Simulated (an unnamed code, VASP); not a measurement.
# TiInSe3 in VASP and in the unnamed code

```
Ti In Se
1.0
     4.78468    0.00000    0.00000
     0.00000    4.78468    0.00000
     0.00000    0.00000    4.78468
Ti In Se
1 1 3
Direct
  0.50000 0.50000 0.50000
  0.00000 0.00000 0.00000
  0.00000 0.50000 0.50000
  0.50000 0.50000 0.00000
  0.50000 0.00000 0.50000
```

Change from the starting cell: species swapped into the ZnCo3C type (Pm-3m, No. 221).

Alike in both runs: task relaxation of cell and atoms; functional PBE; k mesh 4 × 4 × 4; occupations gaussian, width 0.1 eV; collinear spin.

```csv
,VASP,unnamed code
version,VASP 6.6.1,unnamed code
potentials or method,"VASP PAW PBE potentials, release 64 (Ti_sv, In_d, Se), cutoff 600 eV","scalar-relativistic, plane waves, PAW"
valence electrons in the cell,43,73
```

```tsv
	VASP	unnamed code	unnamed code less VASP
gap on the k mesh at the Fermi level, each at its own relaxed structure (eV)	none	none	-
net moment per atom (μB)	0.00	0.00	0.000
relaxed volume (Å³/atom)	25.47	25.30	-0.170
relaxed length of the cell vector where the two differ most in proportion (Å)	5.031	5.020	-0.0112
```

A gap of «none» marks a metal or a gap that the smearing closes. VASP's potentials hold 43 valence electrons a cell and the unnamed code's 73, so a difference there can come from the potentials and not from the codes. The unnamed code's warnings: seeded moment not kept.

Noted on VASP's run: the volume moved by over 15 %.

Run times:

|  | VASP | unnamed code |
| --- | --- | --- |
| wall time | not given | 19 s |
| run on | 1 core | 1 thread |
| processor | AMD EPYC 7R43 (Zen 3) | Intel Xeon 6975P-C (Granite Rapids) |
| launch command | `mpirun -np 1 vasp_std > vasp.out` | `dft run input.yaml --threads 1 --pin off --max-ram 2560MiB --backend cpu --events-out ev --progress --plain --runs-dir out` |

Each time is that of a single run on a host shared with other jobs, which can slow it. The unnamed code's time covers its whole relaxation, of 3 steps. The unnamed code was a development build. These times show the scale of the cost.
